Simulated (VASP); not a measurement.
# Fe2O (antifluorite type): single point with PBE

Fe2O (antifluorite type):

```xyz
3
Lattice="0.0000 2.4495 2.4495 2.4495 0.0000 2.4495 2.4495 2.4495 0.0000" Properties=species:S:1:pos:R:3 pbc="T T T"
Fe    1.2247    1.2247    1.2247
Fe    3.6742    3.6742    3.6742
O     0.0000    0.0000    0.0000
```

```json
{
  "Program": "VASP 6.6.1",
  "Task": "single point",
  "Functional": "PBE",
  "Potentials or basis": "VASP PAW PBE potentials, release 64 (Fe, O)",
  "Cutoff": "520 eV",
  "k mesh": "13 × 13 × 13",
  "Occupations": "fermi-dirac, width 0.0612256 eV",
  "Spin": "no spin polarisation"
}
```

- Pressure: 0.4 GPa
- Band gap on the k mesh: zero (band 11 reaches 7.43 eV, above the bottom of band 12 at 6.39 eV)

Levels at points of the mesh, in eV from the Fermi level:
```csv
k point,band 7,band 8,band 9,band 10,band 11,band 12,band 13,band 14,band 15,band 16
"(0.00, 0.00, 0.00)",-3.28,0.41,0.41,0.41,0.41,0.41,0.41,1.35,1.35,9.23
```

Wall time 42 s on 1 thread of Intel Xeon 6975P-C, on a shared host, peak memory 0.19 GiB.

Caveat: the run has no spin polarisation. With open d or f shells a metallic result of PBE can be an artefact of self-interaction; +U or a hybrid may open a gap.
